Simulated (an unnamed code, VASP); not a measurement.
**Mo3H in VASP and in the unnamed code**

```
CELL_PARAMETERS angstrom
2.73987 1.58186 2.25878
-2.73987 1.58186 2.25878
0.00000 -3.16372 2.25878
ATOMIC_POSITIONS crystal
H 0.00000 0.00000 0.00000
Mo 0.00000 0.00000 0.50000
Mo 0.50000 0.00000 0.00000
Mo 0.00000 0.50000 0.00000
```

Alike in both runs: functional PBE; k mesh 6 × 6 × 6; occupations gaussian, width 0.2 eV; no spin polarisation.

The unnamed code relaxed the structure, and its values are those at the end. VASP's run is a single point on that final structure, the one shown.

|  | VASP | unnamed code |
| --- | --- | --- |
| version | VASP 6.6.1 | unnamed code |
| potentials or method | VASP PAW PBE potentials, release 64 (H, Mo_sv) | scalar-relativistic, plane waves, PAW |
| plane-wave cutoff (eV) | 520 | 420 |
| valence electrons in the cell | 43 | 43 |

The unnamed code gave:

- gap on the k mesh at the Fermi level (eV): none
- pressure (GPa): 0.2

Task: Which values does VASP return?

Result: gap on the k mesh at the Fermi level (eV): none; pressure (GPa): 0.5.

A gap of «none» marks a metal or a gap that the smearing closes.

Cost of the runs:

- unnamed code: 42 s of wall time on 1 thread of an Arm Neoverse V2, started by `dft run input.yaml --threads 1 --pin off --max-ram 2560MiB --backend cpu --events-out ev --progress --plain --runs-dir out`.

Each time is that of a single run on a host shared with other jobs, which can slow it. The unnamed code's time covers its whole relaxation, of 16 steps. The unnamed code was a development build.
